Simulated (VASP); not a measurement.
Input of a VASP 6.6.1 run:

INCAR

```
SYSTEM = SbI
PREC = Accurate
ENCUT = 500
EDIFF = 1E-7
ISMEAR = 0
SIGMA = 0.1
LREAL = .FALSE.
LASPH = .TRUE.
NELM = 120
ALGO = Normal
ISIF = 3
LWAVE = .FALSE.
LCHARG = .FALSE.
GGA = PE
IBRION = 2
NSW = 90
EDIFFG = -0.04
GGA_COMPAT = .FALSE.
NELMIN = 4
```

KPOINTS

```
regular mesh
0
G
  4 4 4
  0 0 0
```

File POSCAR:

```
SbI
1.0
    4.2881671300      0.0000000000      0.0000000000
    0.0000000000      4.2881671300      0.0000000000
    0.0000000000      0.0000000000      4.2881671300
Sb I
1 1
Direct
    0.5000000000      0.5000000000      0.5000000000
    0.0000000000      0.0000000000      0.0000000000
```

Potentials or basis: VASP PAW PBE potentials, release 64 (Sb, I).

Launch:

```sh
$ cat potpaw_PBE.64/Sb/POTCAR potpaw_PBE.64/I/POTCAR > POTCAR
$ mpirun -np 1 vasp_std > vasp.out
```

Q: Estimate the space group after relaxing (to 0.1 Å).

A: Pm-3m (No. 221).

Q: Predict the band gap on the k mesh.

A: Zero (bands 6 and 7 overlap by 5.20 eV).

Q: What does it give for the relaxed cell?

A: a = 3.933 Å, b = 3.933 Å, c = 3.933 Å, α = 90.00°, β = 90.00°, γ = 90.00°.

Q: What does it give for the relaxed volume?

A: 30.41 Å³/atom.

Step by step:
```
step  energy change (eV)  largest force (eV/Å)  pressure (GPa)  volume (Å³)
   1              0.0000                0.0000           -5.02        78.85
   2             -0.3115                0.0000           -2.03        65.57
   3             -0.3438                0.0000           -0.22        61.30
   4             -0.3440                0.0000            0.05        60.82
```

Caveat: the k points lie up to 0.40 Å⁻¹ apart in the final cell, too coarse for converged energies and pressures of a metal; the volume moved by over 15 % at a fixed basis, so the end points are rough; spin-orbit coupling is left out, which moves the levels of the heavy elements.

The PBE cell relaxation behind this (2 atoms in its input) took 27 s of wall time on one MPI rank of Intel Xeon (Emerald Rapids). The host was shared with other jobs, which can slow a run.
